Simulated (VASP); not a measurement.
Wanted: the native input for a VASP 6.6.1 run.

```
Task                               : single point
Functional                         : HSE06
Potentials or basis                : VASP PAW PBE potentials, release 64 (Pb_d, F, Br)
Cutoff                             : 520 eV
k mesh                             : 6 × 6 × 1
Occupations                        : gaussian, width 0.01 eV
Spin                               : no spin polarisation
Dipole correction                  : yes
Grid for exact exchange (PRECFOCK) : Normal
Further INCAR settings             : ALGO = Normal; EDIFF = 1e-06; NBANDS = 21
Share of exact exchange            : 0.25
Screening parameter                : 0.2079 1/Å
```

System: PbBrF, a slab with vacuum.

```xyz
3
Lattice="4.1367 0.0000 0.0000 -2.0684 3.5825 0.0000 0.0000 0.0000 29.3377" Properties=species:S:1:pos:R:3 pbc="T T T"
Pb    0.0000    0.0000    9.3619
F     0.0000    2.3883   10.1150
Br    2.0684    1.1942    7.5231
```

These files were run (other wordings do the same):

POSCAR

```
PbBrF
1.0
    4.1367090526      0.0000000000      0.0000000000
   -2.0683545263      3.5824951277      0.0000000000
    0.0000000000      0.0000000000     29.3377413424
Pb F Br
1 1 1
Direct
    0.0000000000      0.0000000000      0.3191066596
    0.3333333333      0.6666666667      0.3447781580
    0.6666666667      0.3333333333      0.2564314291
```

INCAR.step1

```
  PREC = Accurate
  ENCUT = 520
  EDIFF = 1E-5
  ISMEAR = 0
  SIGMA = 0.01
  LREAL = False
  LASPH = True
  NELM = 120
  ALGO = Normal
  ISIF = 2
  LWAVE = True
  LCHARG = False
  LDIPOL = True
  IDIPOL = 3
  DIPOL = 0.5 0.5 0.307
  GGA = PE
  NBANDS = 21
  GGA_COMPAT = False
  NELMDL = -8
```

INCAR.step2

```
  PREC = Accurate
  ENCUT = 520
  EDIFF = 1E-6
  ISMEAR = 0
  SIGMA = 0.01
  LREAL = False
  LASPH = True
  NELM = 120
  ALGO = Normal
  ISIF = 2
  LWAVE = False
  LCHARG = False
  LDIPOL = True
  IDIPOL = 3
  DIPOL = 0.5 0.5 0.307
  GGA = PE
  LHFCALC = True
  HFSCREEN = 0.2079
  PRECFOCK = Normal
  ISTART = 1
  NBANDS = 21
  GGA_COMPAT = False
```

KPOINTS

```
Automatic mesh
0
Gamma
  6 6 1
```

Potentials or basis: VASP PAW PBE potentials, release 64 (Pb_d, F, Br).

Command:

```console
$ cat potpaw_PBE.64/Pb_d/POTCAR potpaw_PBE.64/F/POTCAR potpaw_PBE.64/Br/POTCAR > POTCAR
$ cp INCAR.step1 INCAR
$ mpirun -np 1 vasp_std > vasp.out
$ cp INCAR.step2 INCAR
$ mpirun -np 1 vasp_std > vasp.out
```

Results of the run:

```
Largest force          : 0.073 eV/Å
Band gap on the k mesh : 4.43 eV (least direct gap 4.70 eV)
```

Caveat: the PAW data sets were made with another functional, which shifts forces and pressure a little; spin-orbit coupling is left out, which moves the levels of the heavy elements.

Wall time 75 min on 1 thread of Intel Xeon 8259CL, with other jobs on the host, peak memory 0.79 GiB.
